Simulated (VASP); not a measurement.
## AgCl: single point with LDA

The system is AgCl.

```
Ag Cl
1.0
     3.39559    0.00000    0.00000
     0.00000    3.39559    0.00000
     0.00000    0.00000    3.39559
Ag Cl
1 1
Cartesian
  0.0000 0.0000 0.0000
  1.6978 1.6978 1.6978
```

```
Program             : VASP 6.6.1
Task                : single point
Functional          : LDA
Potentials or basis : VASP PAW LDA potentials, release 64 (Ag, Cl)
Cutoff              : 520 eV
k mesh              : 8 × 8 × 8
Occupations         : gaussian, width 0.01 eV
Spin                : no spin polarisation
```

```
Pressure               : -6.3 GPa
Band gap on the k mesh : 0.32 eV (least direct gap 1.94 eV)
```

Levels at points of the mesh, in eV from the valence-band top:
| k point | band 7 | band 8 | band 9 | band 10 | band 11 | band 12 |
| --- | --- | --- | --- | --- | --- | --- |
| (0.00, 0.00, 0.00) | -1.62 | -1.62 | -1.62 | 0.32 | 9.25 | 9.25 |
| (0.50, 0.00, 0.00) | -1.53 | 0.00 | 0.00 | 4.65 | 5.47 | 9.13 |
| (0.50, 0.50, 0.00) | -2.25 | -1.60 | -0.94 | 2.53 | 8.81 | 8.81 |
| (0.50, 0.50, 0.50) | -0.19 | -0.19 | -0.19 | 4.42 | 4.42 | 4.42 |

Run time: 20 s on 1 thread of AMD EPYC 9755 128-Core Processor, with other jobs on the host, peak memory 0.12 GiB.

Caveat: the cell stands under tension; the structure was generated, so it needn't be the stable form of AgCl; semilocal functionals underestimate gaps, and a narrow one can read as zero. A k mesh can miss the band edges.
